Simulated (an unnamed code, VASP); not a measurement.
## Ni: VASP beside the unnamed code

```
CELL_PARAMETERS angstrom
2.50658 0.00000 0.00000
-1.25329 2.17076 0.00000
0.00000 0.00000 4.10500
ATOMIC_POSITIONS crystal
Ni 0.33333 0.66667 0.25000
Ni 0.66667 0.33333 0.75000
```

Alike in both runs: task single point; functional revPBE; k mesh 16 × 16 × 9; occupations fermi-dirac, width 0.05 eV; collinear spin.

```csv
,VASP,unnamed code
version,VASP 6.6.1,unnamed code
potentials or method,"VASP PAW PBE potentials, release 64 (Ni)","plane waves (420 eV) with PAW, scalar-relativistic"
plane-wave cutoff (eV),520,420
valence electrons in the cell,20,36
```

VASP gave:

```
pressure (GPa)                                                : -0.1
traceless stress, the component that is largest in VASP (GPa) : 0.46
net moment per atom (μB)                                      : 0.64
size of the moment on the site where the two differ most (μB) : 0.65
```

Task: Estimate the unnamed code's values.

Result: Pressure (GPa): -0.1; traceless stress, the component that is largest in VASP (GPa): 0.34; net moment per atom (μB): 0.67; size of the moment on the site where the two differ most (μB): 0.71.

VASP's potentials were made for PBE, not for revPBE. Site moments also hang on the region over which each program counts them. VASP's potentials hold 20 valence electrons a cell and the unnamed code's 36, so a difference there can come from the potentials and not from the codes.
